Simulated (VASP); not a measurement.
Here is a VASP 6.6.1 calculation.

INCAR

```
PREC = Accurate
ENCUT = 520
EDIFF = 1E-7
ISMEAR = 0
SIGMA = 0.1
LREAL = False
LASPH = True
NELM = 100
ALGO = Normal
ISIF = 2
LWAVE = False
LCHARG = True
GGA = PE
LELF = True
LVHAR = True
NBANDS = 39
```

File KPOINTS:

```
Automatic mesh
0
Gamma
  8 8 8
```

The input POSCAR:

```
Zr2O
1.0
    0.0000000000      3.8817748727      3.8817748727
    3.8817748727      0.0000000000      3.8817748727
    3.8817748727      3.8817748727      0.0000000000
Zr O
4 2
Direct
    0.1250000000      0.1250000000      0.1250000000
    0.6250000000      0.1250000000      0.1250000000
    0.1250000000      0.1250000000      0.6250000000
    0.1250000000      0.6250000000      0.1250000000
    0.5000000000      0.5000000000      0.5000000000
    0.7500000000      0.7500000000      0.7500000000
```

Potentials or basis: VASP PAW PBE potentials, release 64 (Zr_sv, O).

Launch:

```console
$ cat potpaw_PBE.64/Zr_sv/POTCAR potpaw_PBE.64/O/POTCAR > POTCAR
$ mpirun -np 1 vasp_std > vasp.out
```

(1) What does it give for the band gap on the k mesh?

(2) Predict the pressure.

Results:

(1) zero (bands 30 and 31 overlap by 1.67 eV).

(2) 0.1 GPa.

Time and hardware: the PBE single point behind this (6 atoms in its input) took 2.4 min (wall time) on one MPI rank of AMD EPYC 7R13 (Zen 3). The host was shared with other jobs, which can slow a run.
